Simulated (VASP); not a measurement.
# Fe in VASP: single point with PBE

Aim: the single point of Fe with PBE.

Everything below comes from runs of VASP 6.6.1. Logs are shortened: lines on timing, memory, paths and dates and some standing lists are left out, and cuts for length are marked.

### Step 1. The cell of the first run

The cell holds a slab with vacuum, 5 atoms: a = 2.831 Å, b = 2.831 Å, c = 21.663 Å, α = 90.00°, β = 90.00°, γ = 90.00°.

### Step 2. Single point, PBE, collinear spin, ferromagnetic start

The input, INCAR:

```
ALGO = Normal
DIPOL = 0.5 0.5 0.500
EDIFF = 1E-7
ENCUT = 520
GGA = PE
IDIPOL = 3
ISIF = 2
ISMEAR = -1
ISPIN = 2
LASPH = True
LCHARG = False
LDIPOL = True
LMAXMIX = 4
LORBIT = 11
LREAL = False
LWAVE = False
MAGMOM = 2.5 2.5 2.5 2.5 2.5
NBANDS = 32
NELM = 150
PREC = Accurate
SIGMA = 0.1
```

The input, KPOINTS:

```
k-points
0
Gamma
  14 14 1
```

The input, POSCAR:

```
Fe
1.0
    2.8313533229      0.0000000000      0.0000000000
    0.0000000000      2.8313533229      0.0000000000
    0.0000000000      0.0000000000     21.6627000000
Fe
5
Direct
    0.0000000000      0.0000000000      0.3690620398
    0.5000000000      0.5000000000      0.4330388483
    0.0000000000      0.0000000000      0.5000000265
    0.5000000000      0.5000000000      0.5669611539
    0.0000000000      0.0000000000      0.6309379315
```

Potentials or basis: VASP PAW PBE potentials, release 64 (Fe).

The run is started by

```
> cat potpaw_PBE.64/Fe/POTCAR > POTCAR
> mpirun -np 1 vasp_std > vasp.out
```

OUTCAR:

```text
EDIFF = 1E-7
   ENCUT = 520
   GGA = PE
   ISIF = 2
   ISMEAR = -1
   ISPIN = 2
   LASPH = True
   LORBIT = 11
   LREAL = False
   NELM = 150
   PREC = Accurate

 ion  position               nearest neighbor table
   1  0.000  0.000  0.369-   2 2.43   2 2.43   2 2.43   2 2.43   3 2.84
   2  0.500  0.500  0.433-   1 2.43   1 2.43   1 2.43   1 2.43   3 2.47   3 2.47   3 2.47   3 2.47
                             4 2.90
   3  0.000  0.000  0.500-   4 2.47   4 2.47   4 2.47   4 2.47   2 2.47   2 2.47   2 2.47   2 2.47
                             5 2.84   1 2.84
   4  0.500  0.500  0.567-   5 2.43   5 2.43   5 2.43   5 2.43   3 2.47   3 2.47   3 2.47   3 2.47
                             2 2.90
   5  0.000  0.000  0.631-   4 2.43   4 2.43   4 2.43   4 2.43   3 2.84

  LATTYP: Found a simple tetragonal cell.
 ALAT       =     2.8313533229
 C/A-ratio  =     7.6510055544

  Lattice vectors:

 A1 = (   2.8313533229,   0.0000000000,   0.0000000000)
 A2 = (   0.0000000000,   2.8313533229,   0.0000000000)
 A3 = (   0.0000000000,   0.0000000000,  21.6627000000)

Analysis of symmetry for initial positions (statically):
=====================================================================
 Subroutine PRICEL returns:
 Original cell was already a primitive cell.

 Routine SETGRP: Setting up the symmetry group for a
 simple tetragonal supercell.

 Subroutine GETGRP returns: Found 16 space group operations
 (whereof 16 operations were pure point group operations)
 out of a pool of 16 trial point group operations.

The static configuration has the point symmetry D_4h.

Analysis of symmetry for dynamics (positions and initial velocities):
=====================================================================
 Subroutine PRICEL returns:
 Original cell was already a primitive cell.

 Routine SETGRP: Setting up the symmetry group for a
 simple tetragonal supercell.

 Subroutine GETGRP returns: Found 16 space group operations
 (whereof 16 operations were pure point group operations)
 out of a pool of 16 trial point group operations.

The dynamic configuration has the point symmetry D_4h.

Analysis of structural, dynamic, and magnetic symmetry:
=====================================================================
 Subroutine PRICEL returns:
 Original cell was already a primitive cell.

 Routine SETGRP: Setting up the symmetry group for a
 simple tetragonal supercell.

 Subroutine GETGRP returns: Found 16 space group operations
 (whereof 16 operations were pure point group operations)
 out of a pool of 16 trial point group operations.

The overall configuration has the point symmetry D_4h.

 Subroutine INISYM returns: Found 16 space group operations
 (whereof 16 operations are pure point group operations),
 and found     1 'primitive' translations

----------------------------------------------------------------------------------------

                                     Primitive cell

  volume of cell :     173.6604

  direct lattice vectors                    reciprocal lattice vectors
     2.831353323  0.000000000  0.000000000     0.353187994  0.000000000  0.000000000
     0.000000000  2.831353323  0.000000000     0.000000000  0.353187994  0.000000000
     0.000000000  0.000000000 21.662700000     0.000000000  0.000000000  0.046162297

  length of vectors
     2.831353323  2.831353323 21.662700000     0.353187994  0.353187994  0.046162297

  position of ions in fractional coordinates (direct lattice)
     0.000000000  0.000000000  0.369062040
     0.500000000  0.500000000  0.433038848
     0.000000000  0.000000000  0.500000026
     0.500000000  0.500000000  0.566961154
     0.000000000  0.000000000  0.630937932

  ion indices of the primitive-cell ions
   primitive index   ion index
                 1           1
                 2           2
                 3           3
                 4           4
                 5           5

----------------------------------------------------------------------------------------

 KPOINTS: k-points

Automatic generation of k-mesh.
 Grid dimensions read from file:
 generate k-points for:   14   14    1

 Generating k-lattice:

  Cartesian coordinates                     Fractional coordinates (reciprocal lattice)
     0.025227714  0.000000000  0.000000000     0.071428571  0.000000000  0.000000000
     0.000000000  0.025227714  0.000000000     0.000000000  0.071428571  0.000000000
     0.000000000  0.000000000  0.046162297     0.000000000  0.000000000  1.000000000

  Length of vectors
     0.025227714  0.025227714  0.046162297

  Shift w.r.t. Gamma in fractional coordinates (k-lattice)
     0.000000000  0.000000000  0.000000000

 Subroutine IBZKPT returns following result:
 ===========================================

 Found     36 irreducible k-points:

 Following reciprocal coordinates:
            Coordinates               Weight
  0.000000  0.000000  0.000000      1.000000
  0.071429  0.000000  0.000000      4.000000
  0.142857  0.000000  0.000000      4.000000
  0.214286  0.000000  0.000000      4.000000
  0.285714  0.000000  0.000000      4.000000
  0.357143  0.000000  0.000000      4.000000
[... 16 lines left out ...]
  0.285714  0.214286  0.000000      8.000000
  0.357143  0.214286  0.000000      8.000000
 [... further k-points ...]
   k-points           NKPTS =     36   k-points in BZ     NKDIM =     36   number of bands    NBANDS=     32
   number of dos      NEDOS =    301   number of ions     NIONS =      5
   total plane-waves  NPLWV =  93312
   dimension x,y,z NGX =    24 NGY =   24 NGZ =  162
   dimension x,y,z NGXF=    48 NGYF=   48 NGZF=  324
   ions per type =               5
   NGX,Y,Z   is equivalent  to a cutoff of  14.09, 14.09, 12.43 a.u.
   NGXF,Y,Z  is equivalent  to a cutoff of  28.18, 28.18, 24.86 a.u.
 SYSTEM =  unknown system
   PREC   = accura    normal or accurate (medium, high low for compatibility)
   ISTART =      0    job   : 0-new  1-cont  2-samecut
   ICHARG =      2    charge: 1-file 2-atom 10-const
   ISPIN  =      2    spin polarized calculation?
   LNONCOLLINEAR =      F non collinear calculations
   LSORBIT =      F    spin-orbit coupling
   LASPH  =      T    aspherical Exc in radial PAW
   ENCUT  =  520.0 eV  38.22 Ry    6.18 a.u.   5.26  5.26 40.28*2*pi/ulx,y,z
   NELM   =    150;   NELMIN=  2; NELMDL= -5     # of ELM steps
   EDIFF  = 0.1E-06   stopping-criterion for ELM
   LREAL  =      F    real-space projection
   EDIFFG = 0.1E-05   stopping-criterion for IOM
   NSW    =      0    number of steps for IOM
   IBRION =     -1    ionic relax: 0-MD 1-quasi-New 2-CG
   NFREE  =      0    steps in history (QN), initial steepest desc. (CG)
   ISIF   =      2    stress and relaxation
   ISYM   =      2    0-nonsym 1-usesym 2-fastsym
   POTIM  = 0.5000    time-step for ionic-motion
   TEBEG  =    0.0;   TEEND  =   0.0 temperature during run
   PSTRESS=    0.0 pullay stress
   NELECT =      40.0000    total number of electrons
   NUPDOWN=      -1.0000    fix difference up-down
   EMIN   =  10.00;   EMAX   =-10.00  energy-range for DOS
   EFERMI =   0.00;   METHOD = LEGACY
   ISMEAR =    -1;   SIGMA  =   0.10  broadening in eV -4-tet -1-fermi 0-gaus
   EFERMI_NEDOS =   21; number of points for ismear=-14 and -15
   IALGO  =     38    algorithm
   IMIX   =      4    mixing-type and parameters
     AMIX     =   0.40;   BMIX     =  1.00
     AMIX_MAG =   1.60;   BMIX_MAG =  1.00
  volume/ion in A,a.u.               =      34.73       234.38
  Fermi-wavevector in a.u.,A,eV,Ry     =   1.003524  1.896386 13.701899  1.007061
  Thomas-Fermi vector in A             =   2.136082
   LORBIT       =     11    0 simple, 1 ext, 2 COOP (PROOUT), +10 PAW based schemes
   GGA     = PE    functional components
   LHFCALC =     F    Hartree Fock is set to
   AEXX    =    0.0000 exact exchange contribution
   IVDW    =     0    specifies the selected vdW correction
   LEPSILON=     F    determine dielectric tensor
   LRPA    =     F    only Hartree local field effects (RPA)
 spin polarized calculation
  energy-cutoff  :      520.00
  volume of cell :      173.66
 maximum number of plane-waves:      4737
 NGX is ok and might be reduce to    24
   NGX = 11   NGY = 11   NGZ = 81

 number of electron      40.0000020 magnetization      13.1063872

 dipolmoment           0.000000      0.000000     -0.000000 electrons x Angstroem

 Free energy of the ion-electron system (eV)
  ---------------------------------------------------
  ext. energy  EPLUGINS =         0.00000000
  ---------------------------------------------------
  free energy    TOTEN  =       -38.82251633 eV

  energy without entropy =      -38.64213108  energy(sigma->0) =      -38.73232370

 E-fermi :  -0.5098     XC(G=0):  -5.3119

 val. band max:       -0.5102732164   @ k =   0.4286   0.0714   0.0000
 cond. band min:      -0.5044011131   @ k =   0.3571   0.0714   0.0000
 fundamental gap:      0.0058721034
 Fermi energy:        -0.5097717418

 spin component 1

 k-point     1 :       0.0000    0.0000    0.0000
  band No.  band energies     occupation
      1      -8.4519      1.00000
      2      -6.9941      1.00000
      3      -5.2995      1.00000
      4      -5.1980      1.00000
      5      -5.1640      1.00000
      6      -4.8134      1.00000
[... 24 lines left out ...]
     31       3.1045      0.00000
     32       3.3209      0.00000

 k-point     2 :       0.0714    0.0000    0.0000
  band No.  band energies     occupation
      1      -8.3492      1.00000
      2      -6.9039      1.00000
      3      -5.2440      1.00000
      4      -5.1600      1.00000
      5      -5.1141      1.00000
      6      -4.7812      1.00000
[... 24 lines left out ...]
     31       3.2028      0.00000
     32       3.4195      0.00000
[... 733 lines left out ...]
     31       4.5705      0.00000
     32       5.3801      0.00000

 k-point    24 :       0.3571    0.2143    0.0000
  band No.  band energies     occupation
      1      -5.6764      1.00000
      2      -4.9237      1.00000
      3      -4.4775      1.00000
      4      -4.4166      1.00000
      5      -4.2419      1.00000
      6      -4.1960      1.00000
[... 24 lines left out ...]
     31       4.2070      0.00000
     32       4.5085      0.00000

 [... further k-points ...]

 spin component 2

 k-point     1 :       0.0000    0.0000    0.0000
  band No.  band energies     occupation
      1      -8.2253      1.00000
      2      -6.6664      1.00000
      3      -4.5733      1.00000
      4      -3.3011      1.00000
      5      -3.2943      1.00000
      6      -3.2154      1.00000
[... 24 lines left out ...]
     31       3.4836      0.00000
     32       3.5859      0.00000

 k-point     2 :       0.0714    0.0000    0.0000
  band No.  band energies     occupation
      1      -8.1216      1.00000
      2      -6.5723      1.00000
      3      -4.5002      1.00000
      4      -3.2466      1.00000
      5      -3.2383      1.00000
      6      -3.1814      1.00000
[... 24 lines left out ...]
     31       3.5800      0.00000
     32       3.6852      0.00000
[... 733 lines left out ...]
     31       5.7554      0.00000
     32       5.8160      0.00000

 k-point    24 :       0.3571    0.2143    0.0000
  band No.  band energies     occupation
      1      -5.1911      1.00000
      2      -4.0346      1.00000
      3      -3.0199      1.00000
      4      -2.8334      1.00000
      5      -2.5991      1.00000
      6      -2.1918      1.00000
[... 24 lines left out ...]
     31       5.4332      0.00000
     32       5.5201      0.00000

 [... further k-points ...]

------------------------ aborting loop because EDIFF is reached ----------------------------------------

 vacuum level on the upper side and lower side of the slab       (xc-potential included)         0.001         0.001

  FORCE on cell =-STRESS in cart. coord.  units (eV):
  Direction    XX          YY          ZZ          XY          YZ          ZX
  --------------------------------------------------------------------------------------
  -------------------------------------------------------------------------------------
  Total       -1.6522665     -1.6522665     -0.0222358      0.0000000      0.0000000     -0.0000000
  in kB      -15.2436850    -15.2436850     -0.2051462      0.0000000      0.0000000     -0.0000000
  external PRESSURE =     -10.2308387 kB  Pullay stress =       0.0000000 kB

 VOLUME and BASIS-vectors are now :
 -----------------------------------------------------------------------------
  energy-cutoff  :      520.00
  volume of cell :      173.66
      direct lattice vectors                 reciprocal lattice vectors
     2.831353323  0.000000000  0.000000000     0.353187994  0.000000000  0.000000000
     0.000000000  2.831353323  0.000000000     0.000000000  0.353187994  0.000000000
     0.000000000  0.000000000 21.662700000     0.000000000  0.000000000  0.046162297

 POSITION                                       TOTAL-FORCE (eV/Angst)
 -----------------------------------------------------------------------------------
      0.00000      0.00000      7.99488        -0.000000     -0.000000      0.016625
      1.41568      1.41568      9.38079         0.000000      0.000000     -0.025770
      0.00000      0.00000     10.83135        -0.000000     -0.000000      0.000000
      1.41568      1.41568     12.28191        -0.000000     -0.000000      0.025770
      0.00000      0.00000     13.66782        -0.000000     -0.000000     -0.016625
 -----------------------------------------------------------------------------------
    total drift:                                0.000000      0.000000     -0.000038

  FREE ENERGIE OF THE ION-ELECTRON SYSTEM (eV)
  ---------------------------------------------------
  free  energy   TOTEN  =       -38.8225163258 eV

  energy  without entropy=      -38.6421310771  energy(sigma->0) =      -38.73232370

 vacuum level on the upper side and lower side of the slab         3.357         3.357

 total charge

# of ion       s       p       d       tot
------------------------------------------
    1        0.458   0.340   6.150   6.948
    2        0.481   0.520   6.272   7.273
    3        0.481   0.521   6.221   7.223
    4        0.481   0.520   6.272   7.273
    5        0.458   0.340   6.150   6.948
--------------------------------------------------
tot          2.360   2.240  31.064  35.664

 magnetization (x)

# of ion       s       p       d       tot
------------------------------------------
    1        0.008  -0.004   2.916   2.920
    2       -0.020  -0.052   2.347   2.275
    3       -0.008  -0.051   2.512   2.454
    4       -0.020  -0.052   2.347   2.275
    5        0.008  -0.004   2.916   2.920
--------------------------------------------------
tot         -0.031  -0.163  13.038  12.843
```

Run time: 6.9 min. Hardware: 1 thread of Intel Xeon 6975P-C (Granite Rapids), shared host; peak memory 0.52 GiB.

Results:

```yaml
Free_energy: -38.8225 eV
Largest_force: 0.026 eV/Å
Net_moment: 13.11 μB per cell
Site_moments: Fe +2.92, +2.27, +2.45 (each value once) μB
Valence_electrons_inside_the_program's_atomic_spheres: Fe 6.95, 7.27, 7.22 (each value once)
```

Forces in eV/Å, atoms in the order of the input:
```
Fe   0.000  0.000  0.017
Fe   0.000  0.000 -0.026
Fe   0.000  0.000  0.000
Fe   0.000  0.000  0.026
Fe   0.000  0.000 -0.017
```
